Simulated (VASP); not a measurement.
# Lu2PCl (P1) in VASP: single point with r2SCAN

Aim: the single point of Lu2PCl with r2SCAN.

All numbers are computed with VASP 6.6.1; they aren't measurements. Logs are shortened: lines on timing, memory, paths and dates and some standing lists are left out, and cuts for length are marked.

## Step 1: The cell of the first run

The typed cell holds 4 atoms: a = 4.050 Å, b = 4.115 Å, c = 7.599 Å, α = 72.17°, β = 105.82°, γ = 118.10°.

## Step 2: Single point, r2SCAN

POSCAR reads:

```
Lu2PCl
1.0
    4.0491713500      0.0494924600     -0.0223166500
   -1.9817241000      3.6054191600      0.0922013600
   -2.0485979600      1.3459081400      7.1930227300
Lu Cl P
2 1 1
Direct
    0.2286760000      0.7726340000      0.6857120000
    0.7711830000      0.2360580000      0.3074640000
    0.9980150000      0.9986080000      0.0011980000
    0.5049370000      0.4950000000      0.4949890000
```

INCAR.step1 reads:

```
  PREC = Accurate
  ENCUT = 660
  ISMEAR = -1
  SIGMA = 0.016
  LREAL = F
  LASPH = T
  NELM = 120
  NBANDS = 39
  GGA = PE
  ALGO = Normal
  EDIFF = 1E-5
  LWAVE = T
  LCHARG = F
  GGA_COMPAT = F
```

INCAR.step2 reads:

```
  PREC = Accurate
  ENCUT = 660
  EDIFF = 1E-6
  ISMEAR = -1
  SIGMA = 0.016
  LREAL = F
  LASPH = T
  NELM = 120
  ALGO = Normal
  ISIF = 2
  LWAVE = F
  LCHARG = T
  METAGGA = R2SCAN
  LMIXTAU = T
  LELF = T
  LVHAR = T
  NBANDS = 39
  ISTART = 1
  GGA_COMPAT = F
```

KPOINTS reads:

```
Automatic mesh
0
Gamma
  5 5 3
  0 0.5 0
```

Potentials or basis: VASP PAW PBE potentials, release 64 (Lu, Cl, P).

Started as:

```
$ cat potpaw_PBE.64/Lu/POTCAR potpaw_PBE.64/Cl/POTCAR potpaw_PBE.64/P/POTCAR > POTCAR
$ cp INCAR.step1 INCAR
$ mpirun -np 1 vasp_std > vasp.out
$ cp INCAR.step2 INCAR
$ mpirun -np 1 vasp_std > vasp.out
```

OUTCAR:

```text
PREC = Accurate
   ENCUT = 660
   EDIFF = 1E-6
   ISMEAR = -1
   LREAL = F
   LASPH = T
   NELM = 120
   ISIF = 2
   METAGGA = R2SCAN
   ISTART = 1

 ion  position               nearest neighbor table
   1  0.229  0.773  0.686-   4 2.70   4 2.75   4 2.79   2 3.52   2 3.59   2 3.70
   2  0.771  0.236  0.307-   4 2.68   4 2.75   4 2.76   3 3.18   1 3.52   1 3.59   1 3.70
   3  0.998  0.999  0.001-   2 3.18
   4  0.505  0.495  0.495-   2 2.68   1 2.70   1 2.75   2 2.75   2 2.76   1 2.79

  LATTYP: Found a triclinic cell.
 ALAT       =     7.1510765208
 B/A-ratio  =     0.5662833127
 C/A-ratio  =     1.2331109982
 COS(alpha) =     0.0045294661
 COS(beta)  =     0.3010818980
 COS(gamma) =     0.8615599422

  Lattice vectors:

 A1 = (  -6.1166186000,  -3.7044040800,  -0.0475680600)
 A2 = (  -4.0491713500,  -0.0494924600,   0.0223166500)
 A3 = (  -0.0188492900,  -5.0008197600,  -7.2629074400)

Analysis of symmetry for initial positions (statically):
=====================================================================
 Subroutine PRICEL returns:
 Original cell was already a primitive cell.

 Routine SETGRP: Setting up the symmetry group for a
 triclinic supercell.

 Subroutine GETGRP returns: Found  1 space group operations
 (whereof  1 operations were pure point group operations)
 out of a pool of  2 trial point group operations.

The static configuration has the point symmetry C_1 .

Analysis of symmetry for dynamics (positions and initial velocities):
=====================================================================
 Subroutine PRICEL returns:
 Original cell was already a primitive cell.

 Routine SETGRP: Setting up the symmetry group for a
 triclinic supercell.

 Subroutine GETGRP returns: Found  1 space group operations
 (whereof  1 operations were pure point group operations)
 out of a pool of  2 trial point group operations.

The dynamic configuration has the point symmetry C_1 .

 Subroutine INISYM returns: Found  1 space group operations
 (whereof  1 operations are pure point group operations),
 and found     1 'primitive' translations

----------------------------------------------------------------------------------------

                                     Primitive cell

  volume of cell :     105.0990

  direct lattice vectors                    reciprocal lattice vectors
     4.049171350  0.049492460 -0.022316650     0.245575746  0.133832880  0.044898956
    -1.981724100  3.605419160  0.092201360    -0.003673075  0.276692085 -0.052818794
    -2.048597960  1.345908140  7.193022730     0.000808991 -0.003131463  0.139839953

  length of vectors
     4.049535302  4.115188795  7.599197215     0.283257133  0.281712311  0.139877350

  position of ions in fractional coordinates (direct lattice)
     0.228676000  0.772634000  0.685712000
     0.771183000  0.236058000  0.307464000
     0.998015000  0.998608000  0.001198000
     0.504937000  0.495000000  0.494989000

  ion indices of the primitive-cell ions
   primitive index   ion index
                 1           1
                 2           2
                 3           3
                 4           4

----------------------------------------------------------------------------------------

 KPOINTS: Automatic mesh

Automatic generation of k-mesh.
 Grid dimensions read from file:
 generate k-points for:    5    5    3

 Generating k-lattice:

  Cartesian coordinates                     Fractional coordinates (reciprocal lattice)
     0.049115149  0.026766576  0.008979791     0.200000000 -0.000000000  0.000000000
    -0.000734615  0.055338417 -0.010563759    -0.000000000  0.200000000  0.000000000
     0.000269664 -0.001043821  0.046613318    -0.000000000  0.000000000  0.333333333

  Length of vectors
     0.056651427  0.056342462  0.046625783

  Shift w.r.t. Gamma in fractional coordinates (k-lattice)
     0.000000000  0.500000000  0.000000000

 Subroutine IBZKPT returns following result:
 ===========================================

 Found     38 irreducible k-points:

 Following reciprocal coordinates:
            Coordinates               Weight
  0.000000  0.100000 -0.000000      2.000000
  0.200000  0.100000 -0.000000      2.000000
  0.400000  0.100000  0.000000      2.000000
 -0.400000  0.100000  0.000000      2.000000
 -0.200000  0.100000  0.000000      2.000000
 -0.000000  0.300000 -0.000000      2.000000
[... 16 lines left out ...]
 -0.200000  0.300000  0.333333      2.000000
 -0.000000  0.500000  0.333333      2.000000
 [... further k-points ...]
   k-points           NKPTS =     38   k-points in BZ     NKDIM =     38   number of bands    NBANDS=     39
   number of dos      NEDOS =    301   number of ions     NIONS =      4
   total plane-waves  NPLWV =  82944
   dimension x,y,z NGX =    36 NGY =   36 NGZ =   64
   dimension x,y,z NGXF=    72 NGYF=   72 NGZF=  128
   ions per type =               2   1   1
   NGX,Y,Z   is equivalent  to a cutoff of  14.78, 14.54, 14.00 a.u.
   NGXF,Y,Z  is equivalent  to a cutoff of  29.56, 29.09, 28.00 a.u.
 SYSTEM =  unknown system
   PREC   = accura    normal or accurate (medium, high low for compatibility)
   ISTART =      1    job   : 0-new  1-cont  2-samecut
   ICHARG =      0    charge: 1-file 2-atom 10-const
   ISPIN  =      1    spin polarized calculation?
   LNONCOLLINEAR =      F non collinear calculations
   LSORBIT =      F    spin-orbit coupling
   LASPH  =      T    aspherical Exc in radial PAW
   ENCUT  =  660.0 eV  48.51 Ry    6.96 a.u.   8.48  8.62 15.92*2*pi/ulx,y,z
   NELM   =    120;   NELMIN=  2; NELMDL=  0     # of ELM steps
   EDIFF  = 0.1E-05   stopping-criterion for ELM
   LREAL  =      F    real-space projection
   EDIFFG = 0.1E-04   stopping-criterion for IOM
   NSW    =      0    number of steps for IOM
   IBRION =     -1    ionic relax: 0-MD 1-quasi-New 2-CG
   NFREE  =      0    steps in history (QN), initial steepest desc. (CG)
   ISIF   =      2    stress and relaxation
   ISYM   =      2    0-nonsym 1-usesym 2-fastsym
   POTIM  = 0.5000    time-step for ionic-motion
   TEBEG  =    0.0;   TEEND  =   0.0 temperature during run
   PSTRESS=    0.0 pullay stress
   NELECT =      62.0000    total number of electrons
   NUPDOWN=      -1.0000    fix difference up-down
   EMIN   =  10.00;   EMAX   =-10.00  energy-range for DOS
   EFERMI =   0.00;   METHOD = LEGACY
   ISMEAR =    -1;   SIGMA  =   0.02  broadening in eV -4-tet -1-fermi 0-gaus
   EFERMI_NEDOS =   21; number of points for ismear=-14 and -15
   IALGO  =     38    algorithm
   IMIX   =      4    mixing-type and parameters
     AMIX     =   0.40;   BMIX     =  1.00
     AMIX_MAG =   1.60;   BMIX_MAG =  1.00
  volume/ion in A,a.u.               =      26.27       177.31
  Fermi-wavevector in a.u.,A,eV,Ry     =   1.373006  2.594606 25.648972  1.885146
  Thomas-Fermi vector in A             =   2.498562
   LORBIT       =      0    0 simple, 1 ext, 2 COOP (PROOUT), +10 PAW based schemes
   METAGGA = R2SCAN    functional components
   LHFCALC =     F    Hartree Fock is set to
   AEXX    =    0.0000 exact exchange contribution
   IVDW    =     0    specifies the selected vdW correction
   LEPSILON=     F    determine dielectric tensor
   LRPA    =     F    only Hartree local field effects (RPA)
 non-spin polarized calculation
  energy-cutoff  :      660.00
  volume of cell :      105.10
 maximum number of plane-waves:      4066
 NGX is ok and might be reduce to    36
   NGX = 17   NGY = 17   NGZ = 31

 number of electron      62.0000005 magnetization

 Free energy of the ion-electron system (eV)
  ---------------------------------------------------
  ext. energy  EPLUGINS =         0.00000000
  ---------------------------------------------------
  free energy    TOTEN  =       -96.90235953 eV

  energy without entropy =      -96.90192675  energy(sigma->0) =      -96.90214314

 E-fermi :   4.4423     XC(G=0): -10.3465

 val. band max:        4.3992546513   @ k =   0.0000   0.1000  -0.0000
 cond. band min:       4.4858402896   @ k =  -0.2000   0.1000   0.0000
 fundamental gap:      0.0865856383
 Fermi energy:         4.4422638503

 k-point     1 :       0.0000    0.1000   -0.0000
  band No.  band energies     occupation
      1     -54.8920      2.00000
      2     -54.8601      2.00000
      3     -25.0727      2.00000
      4     -24.9193      2.00000
      5     -24.8696      2.00000
      6     -24.8462      2.00000
[... 31 lines left out ...]
     38       7.0586      0.00000
     39       7.8145      0.00000

 k-point     2 :       0.2000    0.1000   -0.0000
  band No.  band energies     occupation
      1     -54.8911      2.00000
      2     -54.8596      2.00000
      3     -25.0569      2.00000
      4     -24.9467      2.00000
      5     -24.8887      2.00000
      6     -24.8635      2.00000
[... 31 lines left out ...]
     38       7.4876      0.00000
     39       7.9886      0.00000

 k-point     3 :       0.4000    0.1000    0.0000
  band No.  band energies     occupation
      1     -54.8900      2.00000
      2     -54.8591      2.00000
      3     -25.0306      2.00000
      4     -24.9893      2.00000
      5     -24.9060      2.00000
      6     -24.8723      2.00000
[... 31 lines left out ...]
     38       7.6115      0.00000
     39       7.7949      0.00000

 k-point     4 :      -0.4000    0.1000    0.0000
  band No.  band energies     occupation
      1     -54.8903      2.00000
      2     -54.8592      2.00000
      3     -25.0402      2.00000
      4     -24.9751      2.00000
      5     -24.8967      2.00000
      6     -24.8688      2.00000
[... 31 lines left out ...]
     38       7.5663      0.00000
     39       8.1086      0.00000
[... 754 lines left out ...]
     38       7.4827      0.00000
     39       8.1392      0.00000

 k-point    23 :      -0.2000    0.3000    0.3333
  band No.  band energies     occupation
      1     -54.8909      2.00000
      2     -54.8595      2.00000
      3     -25.0551      2.00000
      4     -24.9483      2.00000
      5     -24.8893      2.00000
      6     -24.8662      2.00000
[... 31 lines left out ...]
     38       7.4458      0.00000
     39       8.0481      0.00000

 k-point    24 :      -0.0000    0.5000    0.3333
  band No.  band energies     occupation
      1     -54.8903      2.00000
      2     -54.8592      2.00000
      3     -25.0393      2.00000
      4     -24.9909      2.00000
      5     -24.8917      2.00000
      6     -24.8742      2.00000
[... 31 lines left out ...]
     38       7.3695      0.00000
     39       7.7320      0.00000

 [... further k-points ...]
[... 5 lines left out ...]
  --------------------------------------------------------------------------------------
  -------------------------------------------------------------------------------------
  Total       -4.9025715     -5.8837891     -5.8743259     -0.3514418     -0.4253097      0.0357883
  in kB      -74.7370414    -89.6951704    -89.5509101     -5.3575401     -6.4836161      0.5455725
  external PRESSURE =     -84.6610406 kB  Pullay stress =       0.0000000 kB

 VOLUME and BASIS-vectors are now :
 -----------------------------------------------------------------------------
  energy-cutoff  :      660.00
  volume of cell :      105.10
      direct lattice vectors                 reciprocal lattice vectors
     4.049171350  0.049492460 -0.022316650     0.245575746  0.133832880  0.044898956
    -1.981724100  3.605419160  0.092201360    -0.003673075  0.276692085 -0.052818794
    -2.048597960  1.345908140  7.193022730     0.000808991 -0.003131463  0.139839953

 POSITION                                       TOTAL-FORCE (eV/Angst)
 -----------------------------------------------------------------------------------
     -2.00995      3.71989      4.99848         0.168679     -0.299044     -0.687591
      2.02498      1.30307      2.21615         0.241690     -0.019579      0.601672
      2.05971      3.65141      0.07842         0.003288     -0.005399     -0.021729
      0.04959      2.47588      3.59484        -0.413657      0.324023      0.107648
 -----------------------------------------------------------------------------------
    total drift:                               -0.008905      0.024255     -0.001292

  FREE ENERGIE OF THE ION-ELECTRON SYSTEM (eV)
  ---------------------------------------------------
  free  energy   TOTEN  =       -96.9023595300 eV

  energy  without entropy=      -96.9019267525  energy(sigma->0) =      -96.90214314
```

Run time: 8.8 min. Hardware: 1 thread of Intel Xeon Platinum 8488C (Sapphire Rapids), shared host; peak memory 0.42 GiB.

Results:

```
Free energy            : -96.9024 eV
Pressure               : -8.5 GPa
Largest force          : 0.769 eV/Å
Band gap on the k mesh : zero (bands 31 and 32 overlap by 0.29 eV)
```

Forces on the atoms (eV/Å):
```
Lu   0.169 -0.299 -0.688
Lu   0.242 -0.020  0.602
Cl   0.003 -0.005 -0.022
P   -0.414  0.324  0.108
```

Caveat: the cell stands under tension; the PAW data sets were made with another functional, which shifts forces and pressure a little; spin-orbit coupling is left out, which moves the levels of the heavy elements.
